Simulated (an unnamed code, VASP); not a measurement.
# One calculation of Sc, two programs

The input POSCAR:

```
Sc
1.0
    3.3280716152      0.0000000000      0.0000000000
   -1.6640358076      2.8821945644      0.0000000000
    0.0000000000      0.0000000000      5.2121495536
Sc
2
Direct
    0.3333333333      0.6666666667      0.2500000000
    0.6666666667      0.3333333333      0.7500000000
```

Contents of INCAR.step1:

```
SYSTEM = Sc
ALGO = Normal ; EDIFF = 1E-4
ENCUT = 520 ; GGA = PE
ISMEAR = 1 ; LASPH = .TRUE.
LCHARG = .FALSE. ; LREAL = .FALSE.
LWAVE = .TRUE. ; NBANDS = 18
NELM = 60 ; PREC = Accurate
SIGMA = 0.1
```

Contents of INCAR.step2:

```
SYSTEM = Sc
ALGO = Normal ; EDIFF = 1E-6
ENCUT = 520 ; ISIF = 2
ISMEAR = 1 ; ISTART = 1
LASPH = .TRUE. ; LCHARG = .FALSE.
LMIXTAU = .TRUE. ; LREAL = .FALSE.
LWAVE = .FALSE. ; METAGGA = R2SCAN
NBANDS = 18 ; NELM = 60
PREC = Accurate ; SIGMA = 0.1
```

File KPOINTS:

```
k-points
0
G
  11 11 6
  0 0 0
```

Input for the unnamed code:

```yaml
crystal:
  lattice:
    - [3.3280716152, 0.0, 0.0]
    - [-1.6640358076, 2.8821945644, 0.0]
    - [0.0, 0.0, 5.2121495536]
  atoms:
    - { symbol: Sc, position: [0.3333333333, 0.6666666667, 0.25] }
    - { symbol: Sc, position: [0.6666666667, 0.3333333333, 0.75] }
hamiltonian:
  xc: r2scan
  pseudopotentials:
    kind: paw
    paw:
      Sc: "pseudopotentials/Sc.paw"
basis:
  ecutwfc: 500
  fft_grid_basis: typed
kpoints:
  mp_grid: { grid: [11, 11, 6], shift: [0, 0, 0] }
magnetization:
  spin_polarized: false
scf:
  occupations: { method: methfessel_paxton, width: 0.1 }
  lower_state_search: "off"
output:
  stress: true
  write_density: true
  write_potential: true
  elf: true
  volumetric_format: npy
```

Alike in both runs: task single point; functional r2SCAN; k mesh 11 × 11 × 6; occupations methfessel-paxton of order 1, width 0.1 eV; no spin polarisation.

|  | VASP | unnamed code |
| --- | --- | --- |
| version | VASP 6.6.1 | unnamed code |
| potentials or method | VASP PAW PBE potentials, release 64 (Sc_sv) | plane waves (500 eV) with PAW, scalar-relativistic |
| plane-wave cutoff (eV) | 520 | 500 |
| valence electrons in the cell | 22 | 22 |

|  | VASP | unnamed code | unnamed code less VASP |
| --- | --- | --- | --- |
| pressure (GPa) | 0.0 | -0.2 | -0.19 |
| traceless stress, the component that is largest in VASP (GPa) | -0.26 | -0.27 | -0.004 |

VASP's potentials were made for PBE, not for r2SCAN. With one functional, cell and mesh, what is left measures potentials, basis and numerics.

How long it took:

|  | unnamed code | VASP |
| --- | --- | --- |
| wall time | 3.4 s | not given |
| run on | 2 threads | 1 core |
| processor | Arm Neoverse V2 | Intel Xeon 6975P-C (Granite Rapids) |
| launch command | `dft run input.yaml --threads 2 --pin off --max-ram 5120MiB --backend cpu --events-out ev --progress --plain --runs-dir out` | `mpirun -np 1 vasp_std > vasp.out` |

Each run was timed once on a host shared with other jobs, which can slow it. A run may also have computed things that aren't shown. The unnamed code was a development build. These times show the scale of the cost.
